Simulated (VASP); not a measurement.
Here is a VASP 6.6.1 calculation.

File INCAR:

```
SYSTEM = LuAl3N4
PREC = Accurate
ENCUT = 1330
EDIFF = 1E-6
ISMEAR = 0
SIGMA = 0.15
LREAL = .FALSE.
LASPH = .TRUE.
NELM = 120
ALGO = Normal
ISIF = 2
LWAVE = .FALSE.
LCHARG = .FALSE.
GGA = PE
NBANDS = 37
GGA_COMPAT = .FALSE.
```

KPOINTS

```
Automatic mesh
0
G
  3 3 3
  0 0 0
```

Contents of POSCAR:

```
LuAl3N4
1.0
    6.5550269137      0.0000000000      0.0000000000
   -3.2775134569      5.6768198298      0.0000000000
    0.0000000000      0.0000000000      4.5976635464
Lu Al N
1 3 4
Direct
    0.0000000000      0.0000000000      0.5000000000
    0.4990076939      0.5009923061      0.5000000000
    0.4990076939      0.9980153877      0.5000000000
    0.0019846123      0.5009923061      0.5000000000
    0.6666666667      0.3333333333      0.5000000000
    0.1815779796      0.8184220204      0.5000000000
    0.1815779796      0.3631559591      0.5000000000
    0.6368440409      0.8184220204      0.5000000000
```

Potentials or basis: VASP PAW PBE potentials, release 64 (Lu, Al, N_h).

Launch:

```console
$ cat potpaw_PBE.64/Lu/POTCAR potpaw_PBE.64/Al/POTCAR potpaw_PBE.64/N_h/POTCAR > POTCAR
$ mpirun -np 1 vasp_std > vasp.out
```

(1) Estimate the pressure.

(2) What does it give for the band gap on the k mesh?

Results:

(1) 0.2 GPa.

(2) 0.85 eV (least direct gap 1.20 eV).

Caveat: the k points lie up to 0.46 Å⁻¹ apart; spin-orbit coupling is left out, which moves the levels of the heavy elements.

The PBE single point behind this (8 atoms in its input) took 2.9 min (wall time) on one MPI rank of Intel Xeon 6975P-C (Granite Rapids). The host was shared with other jobs, which can slow a run.
